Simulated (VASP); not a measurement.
# CaSe (Pm-3m) in VASP: a series of runs

Runs on CaSe. Level: PBE. Tasks: G0W0 quasiparticle levels.

Everything below comes from runs of VASP 6.6.1. Logs are shortened: lines on timing, memory, paths and dates and some standing lists are left out, and cuts for length are marked.

### 1 The cell of the first run

It takes space group Pm-3m (No. 221, cubic). The conventional cell has a = 3.635 Å, b = 3.635 Å, c = 3.635 Å, α = 90.00°, β = 90.00°, γ = 90.00°. Within 4.1 Å of Ca (site symmetry m-3m) lie 8 Se at 3.15 Å and 6 Ca at 3.63 Å. Se (site symmetry m-3m) has 8 Ca at 3.15 Å and 6 Se at 3.63 Å within 4.1 Å.

### 2 G0W0 quasiparticle levels, PBE

File POSCAR:

```
CaSe
1.0
    3.6347849166      0.0000000000      0.0000000000
    0.0000000000      3.6347849166      0.0000000000
    0.0000000000      0.0000000000      3.6347849166
Ca Se
1 1
Direct
    0.0000000000      0.0000000000      0.0000000000
    0.5000000000      0.5000000000      0.5000000000
```

File INCAR.step1:

```
ALGO = Normal
EDIFF = 1E-8
ENCUT = 500
GGA = PE
ISMEAR = 0
LASPH = True
LCHARG = False
LREAL = False
LWAVE = True
NELM = 60
PREC = Accurate
SIGMA = 0.01
```

File INCAR.step2:

```
ALGO = Exact
EDIFF = 1E-8
ENCUT = 500
GGA = PE
ISMEAR = 0
ISTART = 1
LASPH = True
LCHARG = False
LOPTICS = True
LREAL = False
LWAVE = True
NBANDS = 271
NELM = 1
PREC = Accurate
SIGMA = 0.01
```

File INCAR.step3:

```
ALGO = EVGW0
EDIFF = 1E-8
ENCUT = 500
ENCUTGW = 180.0
GGA = PE
ISMEAR = 0
ISTART = 1
LASPH = True
LCHARG = False
LREAL = False
LWAVE = False
NBANDS = 271
NBANDSGW = 16
NELMGW = 1
NOMEGA = 96
OMEGAMAX = 30
PREC = Accurate
PRECFOCK = Fast
SIGMA = 0.01
```

File KPOINTS:

```
k-points
0
Gamma
  4 4 4
```

Potentials or basis: VASP PAW PBE potentials, release 64 (Ca_sv_GW, Se_GW).

Run with:

```sh
> cat potpaw_PBE.64/Ca_sv_GW/POTCAR potpaw_PBE.64/Se_GW/POTCAR > POTCAR
> cp INCAR.step1 INCAR
> mpirun -np 1 vasp_std > vasp.out
> cp INCAR.step2 INCAR
> mpirun -np 1 vasp_std > vasp.out
> cp INCAR.step3 INCAR
> mpirun -np 1 vasp_std > vasp.out
```

OUTCAR:

```text
EDIFF = 1E-8
   ENCUT = 500
   ENCUTGW = 180.0
   GGA = PE
   ISMEAR = 0
   ISTART = 1
   LASPH = True
   LREAL = False
   NELMGW = 1
   PREC = Accurate
   PRECFOCK = Fast

 ion  position               nearest neighbor table
   1  0.000  0.000  0.000-   2 3.15   2 3.15   2 3.15   2 3.15   2 3.15   2 3.15   2 3.15   2 3.15

   2  0.500  0.500  0.500-   1 3.15   1 3.15   1 3.15   1 3.15   1 3.15   1 3.15   1 3.15   1 3.15

  LATTYP: Found a simple cubic cell.
 ALAT       =     3.6347849166

  Lattice vectors:

 A1 = (   3.6347849166,   0.0000000000,   0.0000000000)
 A2 = (   0.0000000000,   3.6347849166,   0.0000000000)
 A3 = (   0.0000000000,   0.0000000000,   3.6347849166)

Analysis of symmetry for initial positions (statically):
=====================================================================
 Subroutine PRICEL returns:
 Original cell was already a primitive cell.

 Routine SETGRP: Setting up the symmetry group for a
 simple cubic supercell.

 Subroutine GETGRP returns: Found 48 space group operations
 (whereof 48 operations were pure point group operations)
 out of a pool of 48 trial point group operations.

The static configuration has the point symmetry O_h .

Analysis of symmetry for dynamics (positions and initial velocities):
=====================================================================
 Subroutine PRICEL returns:
 Original cell was already a primitive cell.

 Routine SETGRP: Setting up the symmetry group for a
 simple cubic supercell.

 Subroutine GETGRP returns: Found 48 space group operations
 (whereof 48 operations were pure point group operations)
 out of a pool of 48 trial point group operations.

The dynamic configuration has the point symmetry O_h .

 Subroutine INISYM returns: Found 48 space group operations
 (whereof 48 operations are pure point group operations),
 and found     1 'primitive' translations

----------------------------------------------------------------------------------------

                                     Primitive cell

  volume of cell :      48.0215

  direct lattice vectors                    reciprocal lattice vectors
     3.634784917  0.000000000  0.000000000     0.275119443  0.000000000  0.000000000
     0.000000000  3.634784917  0.000000000     0.000000000  0.275119443  0.000000000
     0.000000000  0.000000000  3.634784917     0.000000000  0.000000000  0.275119443

  length of vectors
     3.634784917  3.634784917  3.634784917     0.275119443  0.275119443  0.275119443

  position of ions in fractional coordinates (direct lattice)
     0.000000000  0.000000000  0.000000000
     0.500000000  0.500000000  0.500000000

  ion indices of the primitive-cell ions
   primitive index   ion index
                 1           1
                 2           2

----------------------------------------------------------------------------------------

 KPOINTS: k-points

Automatic generation of k-mesh.
 Grid dimensions read from file:
 generate k-points for:    4    4    4

 Generating k-lattice:

  Cartesian coordinates                     Fractional coordinates (reciprocal lattice)
     0.068779861  0.000000000  0.000000000     0.250000000  0.000000000  0.000000000
     0.000000000  0.068779861  0.000000000     0.000000000  0.250000000  0.000000000
     0.000000000  0.000000000  0.068779861     0.000000000  0.000000000  0.250000000

  Length of vectors
     0.068779861  0.068779861  0.068779861

  Shift w.r.t. Gamma in fractional coordinates (k-lattice)
     0.000000000  0.000000000  0.000000000

 Subroutine IBZKPT returns following result:
 ===========================================

 Found     10 irreducible k-points:

 Following reciprocal coordinates:
            Coordinates               Weight
  0.000000  0.000000  0.000000      1.000000
  0.250000  0.000000  0.000000      6.000000
  0.500000  0.000000  0.000000      3.000000
  0.250000  0.250000  0.000000     12.000000
  0.500000  0.250000  0.000000     12.000000
  0.500000  0.500000  0.000000      3.000000
  0.250000  0.250000  0.250000      8.000000
  0.500000  0.250000  0.250000     12.000000
  0.500000  0.500000  0.250000      6.000000
  0.500000  0.500000  0.500000      1.000000
   k-points           NKPTS =     10   k-points in BZ     NKDIM =     64   number of bands    NBANDS=    271
   number of dos      NEDOS =    301   number of ions     NIONS =      2
   total plane-waves  NPLWV =  21952
   dimension x,y,z NGX =    28 NGY =   28 NGZ =   28
   dimension x,y,z NGXF=    56 NGYF=   56 NGZF=   56
   ions per type =               1   1
   NGX,Y,Z   is equivalent  to a cutoff of  12.81, 12.81, 12.81 a.u.
   NGXF,Y,Z  is equivalent  to a cutoff of  25.61, 25.61, 25.61 a.u.
 SYSTEM =  unknown system
   PREC   = accura    normal or accurate (medium, high low for compatibility)
   ISTART =      1    job   : 0-new  1-cont  2-samecut
   ICHARG =      0    charge: 1-file 2-atom 10-const
   ISPIN  =      1    spin polarized calculation?
   LNONCOLLINEAR =      F non collinear calculations
   LSORBIT =      F    spin-orbit coupling
   LASPH  =      T    aspherical Exc in radial PAW
   ENCUT  =  500.0 eV  36.75 Ry    6.06 a.u.   6.63  6.63  6.63*2*pi/ulx,y,z
   NELM   =     60;   NELMIN=  2; NELMDL=  0     # of ELM steps
   EDIFF  = 0.1E-07   stopping-criterion for ELM
   LREAL  =      F    real-space projection
   EDIFFG = 0.1E-06   stopping-criterion for IOM
   NSW    =      0    number of steps for IOM
   IBRION =     -1    ionic relax: 0-MD 1-quasi-New 2-CG
   NFREE  =      0    steps in history (QN), initial steepest desc. (CG)
   ISIF   =      0    stress and relaxation
   ISYM   =      3    0-nonsym 1-usesym 2-fastsym
   POTIM  = 0.5000    time-step for ionic-motion
   TEBEG  =    0.0;   TEEND  =   0.0 temperature during run
   PSTRESS=    0.0 pullay stress
   NELECT =      16.0000    total number of electrons
   NUPDOWN=      -1.0000    fix difference up-down
   EMIN   =  10.00;   EMAX   =-10.00  energy-range for DOS
   EFERMI =   0.00;   METHOD = LEGACY
   ISMEAR =     0;   SIGMA  =   0.01  broadening in eV -4-tet -1-fermi 0-gaus
   EFERMI_NEDOS =   21; number of points for ismear=-14 and -15
   IALGO  =     38    algorithm
   IMIX   =      4    mixing-type and parameters
     AMIX     =   0.40;   BMIX     =  1.00
     AMIX_MAG =   1.60;   BMIX_MAG =  1.00
  volume/ion in A,a.u.               =      24.01       162.03
  Fermi-wavevector in a.u.,A,eV,Ry     =   1.134931  2.144709 17.525233  1.288068
  Thomas-Fermi vector in A             =   2.271635
   LORBIT       =      0    0 simple, 1 ext, 2 COOP (PROOUT), +10 PAW based schemes
   GGA     = PE    functional components
   LHFCALC =     T    Hartree Fock is set to
   PRECFOCK=fast      Normal, Fast or Accurate (Low or Medium for compatibility)
   ENCUT4O =  -1.0   cutoff for four orbital integrals eV
   NKREDX  =     1    reduce k-point grid by
   NKREDY  =     1    reduce k-point grid by
   NKREDZ  =     1    reduce k-point grid by
   AEXX    =    1.0000 exact exchange contribution
   HFSCREEN=    0.0000 screening length (either q_TF or 0.3 A-1)
   HFSCREENC=   0.0000 screening length for correlation (either q_TF or 0.3 A-1)
   ENCUTFOCK=  -1.0 apply spherical cutoff to Coloumb kernel
   IVDW    =     0    specifies the selected vdW correction
   LEPSILON=     F    determine dielectric tensor
   LRPA    =     F    only Hartree local field effects (RPA)
   LRPAFORCE           =     F    calculate RPA forces
   ENCUTGW             = 180.0    cutoff for response function in eV
   ENCUTGWSOFT         = 144.0    soft cutoff for Coulomb kernel in GW response function in eV
   ENCUTLF             =  -1.0    cutoff for local field effects
   NELMGW              =     1    number of iterations in solving QP/BSE equation
   NELMHF              =     1    number of iterations in the inner HF iteration
   NKREDLFX            =     1    NKREDLFY  =   1   NKREDLFZ  =   1
 non-spin polarized calculation
 Gauss-broadening in eV      SIGMA  =   0.01
  energy-cutoff  :      500.00
  volume of cell :       48.02
 maximum number of plane-waves:      1234
 NGX is ok and might be reduce to    28
   NGX = 13   NGY = 13   NGZ = 13
 maximum number of plane-waves:       280

 QP shifts <psi_nk| G(iteration)W_0 |psi_nk>: iteration 1
 for sc-GW calculations column KS-energies equals QP-energies in previous step
 and V_xc(KS)=  KS-energies - (<T + V_ion + V_H > + <T+V_H+V_ion>^1  + <V_x>^1)

 k-point   1 :       0.0000    0.0000    0.0000
  band No.  KS-energies  QP-energies   sigma(KS)   V_xc(KS)     V^pw_x(r,r')   Z            occupation Imag(sigma)

      1     -35.7799     -36.6728     -22.3366     -20.7166     -34.4249       0.5511       2.0000       0.6879
      2     -16.7152     -18.2742     -22.3397     -19.9924     -27.9086       0.6642       2.0000       0.2354
      3     -16.7152     -18.2742     -22.3397     -19.9924     -27.9086       0.6642       2.0000       0.2354
      4     -16.7152     -18.2742     -22.3397     -19.9924     -27.9086       0.6642       2.0000       0.2354
      5      -7.4331      -8.1378     -13.4190     -12.3140     -19.7604       0.6377       2.0000       1.1248
      6       4.7262       3.8319     -13.1065     -11.9188     -14.5941       0.7530       2.0000       0.0808
[... 8 lines left out ...]
     15      14.6933      15.6432     -11.5758     -12.8898      -5.7400       0.7229       0.0000      -0.5465
     16      14.6933      15.6432     -11.5758     -12.8898      -5.7400       0.7229       0.0000      -0.5465

 k-point   2 :       0.2500    0.0000    0.0000
  band No.  KS-energies  QP-energies   sigma(KS)   V_xc(KS)     V^pw_x(r,r')   Z            occupation Imag(sigma)

      1     -35.7736     -36.6673     -22.3443     -20.7250     -34.4317       0.5519       2.0000       0.6893
      2     -16.8073     -18.3420     -22.1557     -19.8325     -27.7866       0.6606       2.0000       0.2727
      3     -16.7067     -18.2646     -22.3497     -20.0069     -27.9157       0.6650       2.0000       0.2328
      4     -16.7067     -18.2646     -22.3497     -20.0069     -27.9157       0.6650       2.0000       0.2328
      5      -7.0926      -7.8214     -13.6911     -12.5782     -19.8572       0.6548       2.0000       1.0574
      6       2.1667       1.2800     -11.8918     -10.6761     -13.9146       0.7294       2.0000       0.1364
[... 8 lines left out ...]
     15      13.3170      13.7912      -9.8358     -10.4620      -4.7274       0.7574       0.0000      -0.3014
     16      15.4195      16.2871     -11.7529     -12.8827      -5.7454       0.7679       0.0000      -0.6539

 k-point   3 :       0.5000    0.0000    0.0000
  band No.  KS-energies  QP-energies   sigma(KS)   V_xc(KS)     V^pw_x(r,r')   Z            occupation Imag(sigma)

      1     -35.7673     -36.6632     -22.3522     -20.7333     -34.4385       0.5534       2.0000       0.6906
      2     -16.8972     -18.4111     -21.9805     -19.6813     -27.6727       0.6584       2.0000       0.3101
      3     -16.6982     -18.2562     -22.3598     -20.0215     -27.9216       0.6663       2.0000       0.2298
      4     -16.6982     -18.2562     -22.3598     -20.0215     -27.9216       0.6663       2.0000       0.2298
      5      -6.6940      -7.4169     -14.0152     -12.9243     -20.0046       0.6627       2.0000       0.9679
      6       0.6741      -0.2486     -11.5001     -10.1942     -14.2195       0.7065       2.0000       0.2297
[... 114 lines left out ...]
      1     -35.7493     -36.6551     -22.3802     -20.7563     -34.4567       0.5578       2.0000       0.6974
      2     -16.8444     -18.3899     -22.1313     -19.7974     -27.7385       0.6622       2.0000       0.2505
      3     -16.8444     -18.3899     -22.1313     -19.7974     -27.7385       0.6622       2.0000       0.2505
      4     -16.7581     -18.3078     -22.2614     -19.9319     -27.8388       0.6652       2.0000       0.2321
      5      -6.1216      -6.7932     -14.0486     -13.0306     -19.8907       0.6597       2.0000       0.8875
      6       1.9620       1.0507     -12.2377     -10.9776     -14.5254       0.7233       2.0000       0.1460
[... 8 lines left out ...]
     15      12.8320      13.5818     -11.7820     -12.8265      -5.9584       0.7179       0.0000      -0.4132
     16      12.8320      13.5818     -11.7820     -12.8265      -5.9584       0.7179       0.0000      -0.4132

 k-point  10 :       0.5000    0.5000    0.5000
  band No.  KS-energies  QP-energies   sigma(KS)   V_xc(KS)     V^pw_x(r,r')   Z            occupation Imag(sigma)

      1     -35.7435     -36.6513     -22.3903     -20.7637     -34.4632       0.5581       2.0000       0.6983
      2     -16.8313     -18.3666     -22.1436     -19.8229     -27.7432       0.6616       2.0000       0.2391
      3     -16.8313     -18.3666     -22.1436     -19.8229     -27.7432       0.6616       2.0000       0.2391
      4     -16.8313     -18.3666     -22.1436     -19.8229     -27.7432       0.6616       2.0000       0.2391
      5      -5.8160      -6.4735     -14.2292     -13.2269     -19.9448       0.6560       2.0000       0.8155
      6       1.8934       1.0394     -12.1250     -10.9395     -14.3791       0.7204       2.0000       0.1489
[... 8 lines left out ...]
     15      11.3385      12.8434     -14.0792     -16.3091      -8.1060       0.6748       0.0000      -0.2482
     16      11.3385      12.8434     -14.0792     -16.3091      -8.1060       0.6748       0.0000      -0.2482
```

Wall time 7.5 min (1 thread of Intel Xeon 8259CL, shared host); peak memory 0.76 GiB.

Results:

| Quantity | Value |
| --- | --- |
| Quasiparticle gap | 2.02 eV |
| Least direct quasiparticle gap | 2.02 eV |
| Band gap of the starting levels on the mesh | 0.74 eV |
| Least direct gap of the starting levels on the mesh | 0.74 eV |

Caveat: the k points lie up to 0.43 Å⁻¹ apart; bands, screening cutoff and mesh are small and nothing is extrapolated, so the quasiparticle values aren't converged; the structure was generated, so it needn't be the stable form of CaSe.

(Part 1 of 2 ends here.)
